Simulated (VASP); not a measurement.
# PtSO in VASP: further runs, part 2 of 2

VASP 6.6.1. Earlier steps stand in the parts before.

## 4. Single point, LDA

This run uses another cell than the first one.

INCAR reads:

```
SYSTEM = PtSO
PREC = Accurate
ENCUT = 520
EDIFF = 1E-6
ISMEAR = 0
SIGMA = 0.01
LREAL = .False.
LASPH = .True.
NELM = 60
ALGO = Normal
ISIF = 2
LWAVE = .False.
LCHARG = .False.
LDIPOL = .True.
IDIPOL = 3
DIPOL = 0.5 0.5 0.309
NBANDS = 18
```

KPOINTS reads:

```
regular mesh
0
Gamma
  12 12 1
  0 0 0
```

POSCAR reads:

```
PtSO
1.0
    3.3429149168      0.0000000000      0.0000000000
   -1.6714574584      2.8950492407      0.0000000000
    0.0000000000      0.0000000000     29.1078253048
Pt O S
1 1 1
Direct
    0.0000000000      0.0000000000      0.3119033094
    0.3333333333      0.6666666667      0.3450409456
    0.6666666667      0.3333333333      0.2706413587
```

Potentials or basis: VASP PAW LDA potentials, release 64 (Pt, O, S).

Launch:

```sh
$ cat potpaw_LDA.64/Pt/POTCAR potpaw_LDA.64/O/POTCAR potpaw_LDA.64/S/POTCAR > POTCAR
$ mpirun -np 1 vasp_std > vasp.out
```

OUTCAR:

```text
SYSTEM = PtSO
   PREC = Accurate
   ENCUT = 520
   EDIFF = 1E-6
   ISMEAR = 0
   LREAL = .False.
   LASPH = .True.
   NELM = 60
   ISIF = 2

 ion  position               nearest neighbor table
   1  0.000  0.000  0.312-   2 2.16   2 2.16   2 2.16   3 2.27   3 2.27   3 2.27
   2  0.333  0.667  0.345-   1 2.16   1 2.16   1 2.16
   3  0.667  0.333  0.271-   1 2.27   1 2.27   1 2.27

  LATTYP: Found a hexagonal cell.
 ALAT       =     3.3429149168
 C/A-ratio  =     8.7073186214

  Lattice vectors:

 A1 = (   3.3429149168,   0.0000000000,   0.0000000000)
 A2 = (  -1.6714574584,   2.8950492407,   0.0000000000)
 A3 = (   0.0000000000,   0.0000000000,  29.1078253048)

Analysis of symmetry for initial positions (statically):
=====================================================================
 Subroutine PRICEL returns:
 Original cell was already a primitive cell.

 Routine SETGRP: Setting up the symmetry group for a
 hexagonal supercell.

 Subroutine GETGRP returns: Found  6 space group operations
 (whereof  6 operations were pure point group operations)
 out of a pool of 24 trial point group operations.

The static configuration has the point symmetry C_3v.

Analysis of symmetry for dynamics (positions and initial velocities):
=====================================================================
 Subroutine PRICEL returns:
 Original cell was already a primitive cell.

 Routine SETGRP: Setting up the symmetry group for a
 hexagonal supercell.

 Subroutine GETGRP returns: Found  6 space group operations
 (whereof  6 operations were pure point group operations)
 out of a pool of 24 trial point group operations.

The dynamic configuration has the point symmetry C_3v.

 Subroutine INISYM returns: Found  6 space group operations
 (whereof  6 operations are pure point group operations),
 and found     1 'primitive' translations

[... 114 lines left out ...]
   LORBIT       =      0    0 simple, 1 ext, 2 COOP (PROOUT), +10 PAW based schemes
   GGA     = CA    functional components
   LHFCALC =     F    Hartree Fock is set to
   AEXX    =    0.0000 exact exchange contribution
   IVDW    =     0    specifies the selected vdW correction
   LEPSILON=     F    determine dielectric tensor
   LRPA    =     F    only Hartree local field effects (RPA)
 non-spin polarized calculation
 Gauss-broadening in eV      SIGMA  =   0.01
  energy-cutoff  :      520.00
  volume of cell :      281.70
 maximum number of plane-waves:      7645
 NGX is ok and might be reduce to    28
   NGX = 13   NGY = 13   NGZ =109

 number of electron      21.9999998 magnetization

 dipolmoment           0.000000      0.000000      0.124050 electrons x Angstroem

 Free energy of the ion-electron system (eV)
  ---------------------------------------------------
  ext. energy  EPLUGINS =         0.00000000
  ---------------------------------------------------
  free energy    TOTEN  =       -18.81114419 eV

  energy without entropy =      -18.81114419  energy(sigma->0) =      -18.81114419

 E-fermi :  -4.8715     XC(G=0):  -2.1739

 val. band max:       -4.9434326923   @ k =   0.1667  -0.0000   0.0000
 cond. band min:      -3.7347396067   @ k =   0.3333   0.3333   0.0000
 fundamental gap:      1.2086930855
 Fermi energy:        -4.8715240906

 k-point     1 :       0.0000    0.0000    0.0000
  band No.  band energies     occupation
      1     -22.2629      2.00000
      2     -18.7552      2.00000
      3     -11.3700      2.00000
      4     -11.3700      2.00000
      5     -10.7958      2.00000
      6      -7.9806      2.00000
[... 376 lines left out ...]
      5     -10.0840      2.00000
      6      -8.9564      2.00000
[... 10 lines left out ...]
     17       5.2263      0.00000
     18       6.2048      0.00000

------------------------ aborting loop because EDIFF is reached ----------------------------------------

 vacuum level on the upper side and lower side of the slab       (xc-potential included)         0.974        -1.279

  FORCE on cell =-STRESS in cart. coord.  units (eV):
  Direction    XX          YY          ZZ          XY          YZ          ZX
  --------------------------------------------------------------------------------------
  -------------------------------------------------------------------------------------
  Total       -1.5388422     -1.5388422     -1.0952123     -0.0000000      0.0000000      0.0000000
  in kB       -8.7521277     -8.7521277     -6.2289930     -0.0000000      0.0000000      0.0000000
  external PRESSURE =      -7.9110828 kB  Pullay stress =       0.0000000 kB

 VOLUME and BASIS-vectors are now :
 -----------------------------------------------------------------------------
  energy-cutoff  :      520.00
  volume of cell :      281.70
      direct lattice vectors                 reciprocal lattice vectors
     3.342914917  0.000000000  0.000000000     0.299140129  0.172708634  0.000000000
    -1.671457458  2.895049241  0.000000000     0.000000000  0.345417268  0.000000000
     0.000000000  0.000000000 29.107825305     0.000000000  0.000000000  0.034355023

 POSITION                                       TOTAL-FORCE (eV/Angst)
 -----------------------------------------------------------------------------------
      0.00000      0.00000      9.07883        -0.000000      0.000000     -0.184185
     -0.00000      1.93003     10.04339         0.000000      0.000000     -0.386598
      1.67146      0.96502      7.87778         0.000000      0.000000      0.570783
 -----------------------------------------------------------------------------------
    total drift:                               -0.000000     -0.000000     -0.000154

  FREE ENERGIE OF THE ION-ELECTRON SYSTEM (eV)
  ---------------------------------------------------
  free  energy   TOTEN  =       -18.8111441947 eV

  energy  without entropy=      -18.8111441947  energy(sigma->0) =      -18.81114419

 vacuum level on the upper side and lower side of the slab         2.987         0.680
```

OSZICAR:

```text
N       E                     dE             d eps       ncg     rms          rms(c)
DAV:   1     0.193219766561E+03    0.19322E+03   -0.74527E+03   684   0.883E+02
DAV:   2     0.415090103517E+01   -0.18907E+03   -0.17341E+03  1092   0.179E+02
DAV:   3    -0.215453553781E+02   -0.25696E+02   -0.24875E+02   872   0.837E+01
[... 15 lines left out ...]
DAV:  19    -0.188111327922E+02   -0.53029E-05   -0.15494E-06   682   0.700E-03    0.967E-04
DAV:  20    -0.188111376709E+02   -0.48787E-05   -0.34476E-07   718   0.231E-03    0.609E-04
DAV:  21    -0.188111409674E+02   -0.32965E-05   -0.17540E-07   630   0.148E-03    0.349E-04
DAV:  22    -0.188111434640E+02   -0.24966E-05   -0.99824E-08   622   0.103E-03    0.223E-04
DAV:  23    -0.188111441947E+02   -0.73076E-06   -0.26674E-08   724   0.733E-04
   1 F= -.18811144E+02 E0= -.18811144E+02  d E =-.821334E-26
```

Run time: 96 s. Hardware: 1 thread of AMD EPYC 9R45 (Zen 5), shared host; peak memory 0.36 GiB.

Results:

- Free energy: -18.8111 eV
- Largest force: 0.571 eV/Å
- Band gap on the k mesh: 1.21 eV (least direct gap 1.55 eV)

Forces in eV/Å, atoms in the order of the input:
```
Pt   0.000  0.000 -0.184
O    0.000  0.000 -0.387
S    0.000  0.000  0.571
```

Caveat: spin-orbit coupling is left out, which moves the levels of the heavy elements.

## 5. Single point, PBEsol

This run uses another cell than the first one.

INCAR reads:

```
SYSTEM = PtSO
PREC = Accurate
ENCUT = 520
EDIFF = 1E-6
ISMEAR = -1
SIGMA = 0.02
LREAL = .FALSE.
LASPH = .TRUE.
NELM = 100
ALGO = Normal
ISIF = 2
LWAVE = .FALSE.
LCHARG = .FALSE.
LDIPOL = .TRUE.
IDIPOL = 3
DIPOL = 0.5 0.5 0.309
GGA = PS
NBANDS = 18
```

KPOINTS reads:

```
Automatic mesh
0
G
  12 12 1
  0 0 0
```

POSCAR reads:

```
PtSO
1.0
    3.3415775809      0.0000000000      0.0000000000
   -1.6707887904      2.8938910738      0.0000000000
    0.0000000000      0.0000000000     29.1078253048
Pt O S
1 1 1
Direct
    0.0000000000      0.0000000000      0.3117617360
    0.3333333333      0.6666666667      0.3446951218
    0.6666666667      0.3333333333      0.2711287560
```

Potentials or basis: VASP PAW PBE potentials, release 64 (Pt, O, S).

Launch:

```sh
$ cat potpaw_PBE.64/Pt/POTCAR potpaw_PBE.64/O/POTCAR potpaw_PBE.64/S/POTCAR > POTCAR
$ mpirun -np 1 vasp_std > vasp.out
```

OUTCAR:

```text
SYSTEM = PtSO
   PREC = Accurate
   ENCUT = 520
   EDIFF = 1E-6
   ISMEAR = -1
   LREAL = .FALSE.
   LASPH = .TRUE.
   NELM = 100
   ISIF = 2
   GGA = PS

 ion  position               nearest neighbor table
   1  0.000  0.000  0.312-   2 2.15   2 2.15   2 2.15   3 2.26   3 2.26   3 2.26
   2  0.333  0.667  0.345-   1 2.15   1 2.15   1 2.15
   3  0.667  0.333  0.271-   1 2.26   1 2.26   1 2.26

  LATTYP: Found a hexagonal cell.
 ALAT       =     3.3415775809
 C/A-ratio  =     8.7108033856

  Lattice vectors:

 A1 = (   3.3415775809,   0.0000000000,   0.0000000000)
 A2 = (  -1.6707887904,   2.8938910738,   0.0000000000)
 A3 = (   0.0000000000,   0.0000000000,  29.1078253048)

Analysis of symmetry for initial positions (statically):
=====================================================================
 Subroutine PRICEL returns:
 Original cell was already a primitive cell.

 Routine SETGRP: Setting up the symmetry group for a
 hexagonal supercell.

 Subroutine GETGRP returns: Found  6 space group operations
 (whereof  6 operations were pure point group operations)
 out of a pool of 24 trial point group operations.
[... 165 lines left out ...]
 fundamental gap:      1.2886432609
 Fermi energy:        -4.2542481877

 k-point     1 :       0.0000    0.0000    0.0000
  band No.  band energies     occupation
      1     -22.2712      2.00000
      2     -18.6330      2.00000
      3     -11.2163      2.00000
      4     -11.2163      2.00000
      5     -10.6231      2.00000
      6      -7.7895      2.00000
[... 376 lines left out ...]
      5      -9.8945      2.00000
      6      -8.7339      2.00000
[... 10 lines left out ...]
     17       5.4940      0.00000
     18       6.5660      0.00000

------------------------ aborting loop because EDIFF is reached ----------------------------------------

 vacuum level on the upper side and lower side of the slab       (xc-potential included)         0.915        -1.208

  FORCE on cell =-STRESS in cart. coord.  units (eV):
  Direction    XX          YY          ZZ          XY          YZ          ZX
  --------------------------------------------------------------------------------------
  -------------------------------------------------------------------------------------
  Total       -0.0258245     -0.0258245     -0.0295440     -0.0000000      0.0000000     -0.0000000
  in kB       -0.1469935     -0.1469935     -0.1681653     -0.0000000      0.0000000     -0.0000000
  external PRESSURE =      -0.1540508 kB  Pullay stress =       0.0000000 kB

 VOLUME and BASIS-vectors are now :
 -----------------------------------------------------------------------------
  energy-cutoff  :      520.00
  volume of cell :      281.48
      direct lattice vectors                 reciprocal lattice vectors
     3.341577581  0.000000000  0.000000000     0.299259848  0.172777754  0.000000000
    -1.670788790  2.893891074  0.000000000     0.000000000  0.345555508  0.000000000
     0.000000000  0.000000000 29.107825305     0.000000000  0.000000000  0.034355023

 POSITION                                       TOTAL-FORCE (eV/Angst)
 -----------------------------------------------------------------------------------
      0.00000      0.00000      9.07471         0.000000      0.000000     -0.016308
     -0.00000      1.92926     10.03333        -0.000000      0.000000      0.013097
      1.67079      0.96463      7.89197         0.000000     -0.000000      0.003210
 -----------------------------------------------------------------------------------
    total drift:                               -0.000000      0.000000     -0.000389

  FREE ENERGIE OF THE ION-ELECTRON SYSTEM (eV)
  ---------------------------------------------------
  free  energy   TOTEN  =       -17.6253145503 eV

  energy  without entropy=      -17.6253145503  energy(sigma->0) =      -17.62531455

 vacuum level on the upper side and lower side of the slab         2.896         0.718
```

Wall time 1.7 min (1 thread of AMD EPYC 9R45 (Zen 5), shared host); peak memory 0.45 GiB.

Results:

- Free energy: -17.6253 eV
- Largest force: 0.016 eV/Å
- Band gap on the k mesh: 1.29 eV (least direct gap 1.65 eV)

Forces on the atoms (eV/Å):
```
Pt   0.000  0.000 -0.016
O    0.000  0.000  0.013
S    0.000  0.000  0.003
```

Caveat: the PAW data sets were made with another functional, which shifts forces and pressure a little; spin-orbit coupling is left out, which moves the levels of the heavy elements.

## 6. Single point, PBE

This run uses another cell than the first one.

INCAR reads:

```
PREC = Accurate
ENCUT = 520
EDIFF = 1E-7
ISMEAR = -1
SIGMA = 0.02
LREAL = False
LASPH = True
NELM = 100
ALGO = Normal
ISIF = 2
LWAVE = False
LCHARG = False
LDIPOL = True
IDIPOL = 3
DIPOL = 0.5 0.5 0.309
GGA = PE
NBANDS = 18
```

KPOINTS reads:

```
regular mesh
0
Gamma
  12 12 1
```

POSCAR reads:

```
PtSO
1.0
    3.3805129015      0.0000000000      0.0000000000
   -1.6902564507      2.9276100505      0.0000000000
    0.0000000000      0.0000000000     29.1078253048
Pt O S
1 1 1
Direct
    0.0000000000      0.0000000000      0.3117116170
    0.3333333333      0.6666666667      0.3450474170
    0.6666666667      0.3333333333      0.2708265797
```

Potentials or basis: VASP PAW PBE potentials, release 64 (Pt, O, S).

Launch:

```sh
$ cat potpaw_PBE.64/Pt/POTCAR potpaw_PBE.64/O/POTCAR potpaw_PBE.64/S/POTCAR > POTCAR
$ mpirun -np 1 vasp_std > vasp.out
```

OUTCAR:

```text
PREC = Accurate
   ENCUT = 520
   EDIFF = 1E-7
   ISMEAR = -1
   LREAL = False
   LASPH = True
   NELM = 100
   ISIF = 2
   GGA = PE

 ion  position               nearest neighbor table
   1  0.000  0.000  0.312-   2 2.18   2 2.18   2 2.18   3 2.29   3 2.29   3 2.29
   2  0.333  0.667  0.345-   1 2.18   1 2.18   1 2.18
   3  0.667  0.333  0.271-   1 2.29   1 2.29   1 2.29

  LATTYP: Found a hexagonal cell.
 ALAT       =     3.3805129015
 C/A-ratio  =     8.6104760292

  Lattice vectors:

[... 587 lines left out ...]
  Direction    XX          YY          ZZ          XY          YZ          ZX
  --------------------------------------------------------------------------------------
  -------------------------------------------------------------------------------------
  Total       -0.0555798     -0.0555798     -0.0614148     -0.0000000      0.0000000      0.0000000
  in kB       -0.3091164     -0.3091164     -0.3415686     -0.0000000      0.0000000      0.0000000
  external PRESSURE =      -0.3199338 kB  Pullay stress =       0.0000000 kB

 VOLUME and BASIS-vectors are now :
 -----------------------------------------------------------------------------
  energy-cutoff  :      520.00
  volume of cell :      288.08
      direct lattice vectors                 reciprocal lattice vectors
     3.380512901  0.000000000  0.000000000     0.295813100  0.170787773  0.000000000
    -1.690256451  2.927610050  0.000000000     0.000000000  0.341575545  0.000000000
     0.000000000  0.000000000 29.107825305     0.000000000  0.000000000  0.034355023

 POSITION                                       TOTAL-FORCE (eV/Angst)
 -----------------------------------------------------------------------------------
      0.00000      0.00000      9.07325        -0.000000     -0.000000     -0.030352
     -0.00000      1.95174     10.04358         0.000000      0.000000      0.005814
      1.69026      0.97587      7.88317        -0.000000      0.000000      0.024539
 -----------------------------------------------------------------------------------
    total drift:                                0.000000     -0.000000      0.000139

  FREE ENERGIE OF THE ION-ELECTRON SYSTEM (eV)
  ---------------------------------------------------
  free  energy   TOTEN  =       -16.1848101629 eV

  energy  without entropy=      -16.1848101629  energy(sigma->0) =      -16.18481016

 vacuum level on the upper side and lower side of the slab         2.924         0.729
```

OSZICAR:

```text
N       E                     dE             d eps       ncg     rms          rms(c)
DAV:   1     0.190571522440E+03    0.19057E+03   -0.74207E+03   684   0.881E+02
DAV:   2     0.470671263295E+01   -0.18586E+03   -0.17360E+03  1138   0.175E+02
DAV:   3    -0.191197339000E+02   -0.23826E+02   -0.23614E+02   844   0.825E+01
[... 19 lines left out ...]
DAV:  23    -0.161848092310E+02   -0.11000E-05   -0.25828E-08   662   0.671E-04    0.281E-04
DAV:  24    -0.161848098095E+02   -0.57848E-06   -0.17803E-08   682   0.397E-04    0.158E-04
DAV:  25    -0.161848099712E+02   -0.16165E-06   -0.20075E-09   738   0.306E-04    0.666E-05
DAV:  26    -0.161848101268E+02   -0.15567E-06   -0.29011E-09   620   0.263E-04    0.744E-05
DAV:  27    -0.161848101629E+02   -0.36041E-07   -0.32535E-10   740   0.127E-04
   1 F= -.16184810E+02 E0= -.16184810E+02  d E =-.228108E-10
```

stdout:

```text
POSCAR found type information on POSCAR PtO S
 POSCAR found :  3 types and       3 ions
 scaLAPACK will be used
 LDA part: xc-table for (Slater+PW92), standard interpolation
 POSCAR, INCAR and KPOINTS ok, starting setup
 FFT: planning ... GRIDC
 FFT: planning ... GRID_SOFT
 FFT: planning ... GRID
 WAVECAR not read
 entering main loop
```

It took 2 min on 1 thread of AMD EPYC 9R45 (Zen 5), shared host; peak memory 0.44 GiB.

Results:

```
Free energy            : -16.1848 eV
Largest force          : 0.030 eV/Å
Band gap on the k mesh : 1.31 eV (least direct gap 1.66 eV)
```

Forces in eV/Å, atoms in the order of the input:
```
Pt   0.000  0.000 -0.030
O    0.000  0.000  0.006
S    0.000  0.000  0.025
```

Levels at points of the mesh, in eV from the valence-band top:
| k point | band 8 | band 9 | band 10 | band 11 | band 12 | band 13 | band 14 | band 15 |
| --- | --- | --- | --- | --- | --- | --- | --- | --- |
| (0.00, 0.00, 0.00) | -1.47 | -1.04 | -1.04 | -0.34 | 3.25 | 3.25 | 4.65 | 5.70 |
| (0.50, 0.00, 0.00) | -2.35 | -2.02 | -1.72 | -1.11 | 2.30 | 2.93 | 5.91 | 7.30 |

Caveat: spin-orbit coupling is left out, which moves the levels of the heavy elements.

## 7. Overview

```tsv
level	potentials or basis	cell	smearing	gap on the mesh (eV)	largest force (eV/Å)
LDA	VASP PAW LDA potentials, release 64 (Pt, O, S)	a = 3.319, b = 3.319, c = 29.108 Å, angles 90.0, 90.0, 120.0°, 3 atoms, atomic positions A	fermi-dirac 0.02 eV	1.25	0.04
PBE	VASP PAW PBE potentials, release 64 (Pt, O, S)	a = 3.343, b = 3.343, c = 29.108 Å, angles 90.0, 90.0, 120.0°, 3 atoms, atomic positions B	fermi-dirac 0.02 eV	1.29	0.31
LDA	VASP PAW LDA potentials, release 64 (Pt, O, S)	a = 3.343, b = 3.343, c = 29.108 Å, angles 90.0, 90.0, 120.0°, 3 atoms, atomic positions B	gaussian 0.01 eV	1.21	0.57
PBEsol	VASP PAW PBE potentials, release 64 (Pt, O, S)	a = 3.342, b = 3.342, c = 29.108 Å, angles 90.0, 90.0, 120.0°, 3 atoms, atomic positions C	fermi-dirac 0.02 eV	1.29	0.02
PBE	VASP PAW PBE potentials, release 64 (Pt, O, S)	a = 3.381, b = 3.381, c = 29.108 Å, angles 90.0, 90.0, 120.0°, 3 atoms, atomic positions B	fermi-dirac 0.02 eV	1.31	0.03
```

Alike in all rows: task single point; no spin polarisation; k mesh 12 × 12 × 1; cutoff (eV) 520.

Caveats: spin-orbit coupling is left out, which moves the levels of the heavy elements; the PAW data sets were made with another functional, which shifts forces and pressure a little (at least some runs).

Total energies depend on the potentials used, so only differences within one code and one set of settings carry meaning.
